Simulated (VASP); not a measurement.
## SmTa3Cl2: relaxation of cell and atoms with PBE

Crystal: SmTa3Cl2.

```
Sm Ta Cl
1.0
     3.60505    0.00000    0.00000
     0.00000    3.60505    0.00000
     0.00000    0.00000    9.01100
Sm Ta Cl
1 3 2
Direct
  0.50000 0.50000 0.16816
  0.00000 0.00000 0.66665
  0.00000 0.00000 0.33671
  0.50000 0.50000 0.83578
  0.00000 0.00000 0.98798
  0.50000 0.50000 0.50472
```

The cell was generated, and may not be a known phase.

```yaml
Program: VASP 6.6.1
Task: relaxation of cell and atoms
Functional: PBE
Potentials_or_basis: VASP PAW PBE potentials, release 64 (Sm_3, Ta_pv, Cl), 4f in core
Cutoff: 500 eV
k_mesh: 5 × 5 × 2
Occupations: gaussian, width 0.2 eV
Spin: no spin polarisation
Dipole_correction: no
Further_INCAR_settings: ALGO = Normal; EDIFF = 1e-07; IBRION = 2; EDIFFG = -0.08; NSW = 36; ISIF = 3
```

| Quantity | Value |
| --- | --- |
| Relaxed volume | 22.77 Å³/atom |
| Relaxed cell | a = 3.176 Å, b = 3.176 Å, c = 13.545 Å, α = 90.00°, β = 90.00°, γ = 90.00° |
| Space group after relaxing (to 0.1 Å) | P4mm (No. 99) |
| Energy gained by relaxing | 594.4 meV/atom |
| Ionic steps | 32 |
| Pressure after relaxing | 0.1 GPa |
| Largest force after relaxing | 0.034 eV/Å |
| Band gap on the k mesh | zero (bands 29 and 30 overlap by 0.88 eV) |

Forces in eV/Å, atoms in the order of the input:
```
Sm   0.000  0.000  0.020
Ta   0.000  0.000  0.016
Ta   0.000  0.000 -0.021
Ta   0.000  0.000  0.034
Cl   0.000  0.000 -0.020
Cl   0.000  0.000 -0.029
```

Step by step:
| step | energy change (eV) | largest force (eV/Å) | pressure (GPa) | volume (Å³) |
| --- | --- | --- | --- | --- |
| 1 | 0.0000 | 3.2021 | 3.61 | 117.11 |
| 2 | -1.4771 | 2.2064 | -2.67 | 124.40 |
| 3 | -2.1919 | 1.1039 | -6.61 | 131.39 |
| 4 | -1.8690 | 1.6915 | -6.55 | 144.37 |
| 5 | -2.3422 | 0.7491 | -7.41 | 136.03 |
| 6 | -1.7812 | 4.6441 | 15.73 | 116.27 |
| 7 | -2.6793 | 1.5726 | -0.73 | 127.90 |
| 8 | -2.9392 | 0.8650 | 0.67 | 124.12 |
| 9 | -2.9551 | 0.9287 | 1.16 | 123.13 |
| 10 | -2.9568 | 1.1085 | 2.17 | 121.15 |
| 11 | -3.1664 | 1.3382 | -0.81 | 125.08 |
| 12 | -3.1930 | 1.6451 | -1.76 | 126.60 |
| 13 | -3.3399 | 0.7870 | 1.60 | 125.67 |
| 14 | -3.3441 | 0.7898 | 2.31 | 125.49 |
| 15 | -3.4179 | 0.6948 | 0.87 | 129.34 |
| 16 | -3.4350 | 0.6377 | -0.04 | 132.25 |
| 17 | -3.4684 | 0.4325 | -0.57 | 132.73 |
| 18 | -3.4958 | 0.3866 | -1.54 | 133.74 |
| 19 | -3.5112 | 0.2773 | -0.35 | 132.44 |
| 20 | -3.5128 | 0.2820 | 0.18 | 131.89 |
| 21 | -3.5171 | 0.2339 | 0.23 | 131.97 |
| 22 | -3.5272 | 0.1566 | 0.41 | 132.22 |
| 23 | -3.5342 | 0.2473 | 0.79 | 132.71 |
| 24 | -3.5377 | 0.2565 | 0.41 | 133.31 |
| 25 | -3.5403 | 0.2792 | -0.46 | 134.76 |
| 26 | -3.5446 | 0.2468 | -0.44 | 135.01 |
| 27 | -3.5543 | 0.1627 | -0.39 | 135.74 |
| 28 | -3.5590 | 0.2336 | -0.21 | 137.19 |
| 29 | -3.5597 | 0.1583 | -0.27 | 136.76 |
| 30 | -3.5635 | 0.1309 | 0.28 | 136.30 |
| 31 | -3.5638 | 0.1645 | 0.47 | 136.14 |
| 32 | -3.5662 | 0.0338 | 0.10 | 136.64 |

Final structure:
```xyz
6
Lattice="3.1761 0.0000 0.0000 0.0000 3.1761 0.0000 0.0000 0.0000 13.5448" Properties=species:S:1:pos:R:3 pbc="T T T"
Sm    1.5881    1.5881    2.3096
Ta    0.0000    0.0000    9.3181
Ta    0.0000    0.0000    4.7279
Ta    1.5881    1.5881   10.8602
Cl    0.0000    0.0000    0.4086
Cl    1.5881    1.5881    6.2376
```

Levels at points of the mesh, in eV from the Fermi level:
| k point | band 26 | band 27 | band 28 | band 29 | band 30 | band 31 | band 32 | band 33 |
| --- | --- | --- | --- | --- | --- | --- | --- | --- |
| (0.00, 0.00, 0.00) | -2.39 | -1.47 | -0.73 | 0.28 | 0.57 | 0.57 | 0.73 | 1.15 |
| (0.00, 0.00, 0.50) | -2.46 | -1.31 | -0.73 | 0.47 | 0.57 | 0.57 | 0.72 | 0.83 |

Wall time 13 min on 1 thread of Intel(R) Xeon(R) Platinum 8559C (Emerald Rapids), on a shared host, peak memory 0.26 GiB.

Caveat: the volume moved by over 15 % at a fixed basis, so the end points are rough; spin-orbit coupling is left out, which moves the levels of the heavy elements; the 4f electrons are frozen in the core, so they carry no moment and show no levels; the run has no spin polarisation; the relaxation stopped at a loose force limit of 0.08 eV/Å, so its end isn't a converged minimum. With open d or f shells a metallic result of PBE can be an artefact of self-interaction; +U or a hybrid may open a gap.
